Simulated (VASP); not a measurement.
Here is a VASP 6.6.1 calculation.

The input INCAR:

```
PREC = Accurate
ENCUT = 520
EDIFF = 1E-6
ISMEAR = -1
SIGMA = 0.02
LREAL = False
LASPH = True
NELM = 100
ALGO = Normal
ISIF = 2
LWAVE = False
LCHARG = False
GGA = PE
IVDW = 12
NBANDS = 18
```

Contents of KPOINTS:

```
Automatic mesh
0
Gamma
  12 12 4
```

The input POSCAR:

```
PtSe2
1.0
    3.7715575115      0.0000000000      0.0000000000
   -1.8857787557      3.2662646168      0.0000000000
    0.0000000000      0.0000000000      4.8273830670
Pt Se
1 2
Direct
    0.0000000000      0.0000000000      0.0000000000
    0.3333333333      0.6666666667      0.2650518669
    0.6666666667      0.3333333333      0.7349481331
```

Potentials or basis: VASP PAW PBE potentials, release 64 (Pt, Se).

The run is started by

```sh
$ cat potpaw_PBE.64/Pt/POTCAR potpaw_PBE.64/Se/POTCAR > POTCAR
$ mpirun -np 1 vasp_std > vasp.out
```

(1) What does it give for the dispersion energy per atom?

(2) What does it give for the band gap on the k mesh?

(3) What does it give for the pressure?

(4) Predict the largest force.

Results:

(1) -0.489 eV.

(2) zero (bands 11 and 12 overlap by 0.82 eV).

(3) 0.0 GPa.

(4) 0.008 eV/Å.

Caveat: spin-orbit coupling is left out, which moves the levels of the heavy elements.

Run time: the PBE+D3(BJ) single point behind this (3 atoms in its input) took 39 s of wall time on one MPI rank of Intel Xeon Platinum 8124M (Skylake/Cascade Lake). The host was shared, so the time is rough.
